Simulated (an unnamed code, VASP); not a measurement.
# Mo in VASP and in the unnamed code

```
CELL_PARAMETERS angstrom
2.75154 0.00000 0.00000
-1.37577 2.38291 0.00000
0.00000 0.00000 9.72237
ATOMIC_POSITIONS crystal
Mo 0.00000 0.00000 0.00000
Mo 0.00000 0.00000 0.50000
Mo 0.33333 0.66667 0.25000
Mo 0.66667 0.33333 0.75000
```

Alike in both runs: functional r2SCAN; k mesh 13 × 13 × 4; occupations fermi-dirac, width 0.1 eV; no spin polarisation.

The unnamed code relaxed the structure, and its values are those at the end. VASP's run is a single point on that final structure, the one shown.

|  | VASP | unnamed code |
| --- | --- | --- |
| version | VASP 6.6.1 | unnamed code |
| potentials or method | VASP PAW PBE potentials, release 64 (Mo_sv) | plane waves (500 eV) with PAW, scalar-relativistic |
| plane-wave cutoff (eV) | 520 | 500 |
| valence electrons in the cell | 56 | 56 |

The unnamed code gave:

* pressure (GPa): 0.0

Question: What did VASP give for the same quantities?

Answer: Pressure (GPa): 1.0.

VASP's potentials were made for PBE, not for r2SCAN.

How long it took:

|  | VASP | unnamed code |
| --- | --- | --- |
| wall time | not given | 101 s |
| run on | 1 core | 1 thread |
| processor | Intel Xeon 8259CL | Intel Xeon Platinum 8259CL (Skylake/Cascade Lake) |
| launch command | `mpirun -np 1 vasp_std > vasp.out` | `dft run input.yaml --threads 1 --pin off --max-ram 3584MiB --backend cpu --events-out ev --progress --plain --runs-dir out` |

Each time is that of a single run on a host shared with other jobs, which can slow it. The unnamed code's time covers its whole relaxation, of 7 steps. The unnamed code was a development build.
